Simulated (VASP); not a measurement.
Wanted: the native input for a VASP 6.6.1 run.

```yaml
Task: single point
Functional: PBEsol
Potentials_or_basis: VASP PAW PBE potentials, release 64 (Sc_sv, Al)
Cutoff: 520 eV
k_mesh: 6 × 6 × 6, shifted
Occupations: gaussian, width 0.1 eV
Spin: no spin polarisation
Dipole_correction: no
Further_INCAR_settings: ALGO = Fast; EDIFF = 1e-07; NBANDS = 26; ISYM = 0
```

The structure of ScAl2 lies in POSCAR:

```
ScAl2
1.0
    0.0000000000      3.7776526849      3.7776526849
    3.7776526849      0.0000000000      3.7776526849
    3.7776526849      3.7776526849      0.0000000000
Sc Al
2 4
Direct
    0.5000000000      0.5000000000      0.5000000000
    0.7500000000      0.7500000000      0.7500000000
    0.1250000000      0.1250000000      0.1250000000
    0.6250000000      0.1250000000      0.1250000000
    0.1250000000      0.6250000000      0.1250000000
    0.1250000000      0.1250000000      0.6250000000
```

These files were run (other wordings do the same):

INCAR

```
SYSTEM = ScAl2
PREC = Accurate
ENCUT = 520
EDIFF = 1E-7
ISMEAR = 0
SIGMA = 0.1
LREAL = .False.
LASPH = .True.
NELM = 60
ALGO = Fast
ISIF = 2
LWAVE = .False.
LCHARG = .False.
GGA = PS
ISYM = 0
NBANDS = 26
```

KPOINTS

```
Automatic mesh
0
Gamma
  6 6 6
  0.5 0.5 0.5
```

Potentials or basis: VASP PAW PBE potentials, release 64 (Sc_sv, Al).

The run is started by

```console
$ cat potpaw_PBE.64/Sc_sv/POTCAR potpaw_PBE.64/Al/POTCAR > POTCAR
$ mpirun -np 1 vasp_std > vasp.out
```

Results of the run:

```yaml
Pressure: -0.9 GPa
Band_gap_on_the_k_mesh: zero (bands 17 and 18 overlap by 1.88 eV)
```

Caveat: the PAW data sets were made with another functional, which shifts forces and pressure a little.

It took 12 min on 1 thread of Intel(R) Xeon(R) 6975P-C (Granite Rapids), on a shared host, peak memory 1 GiB.
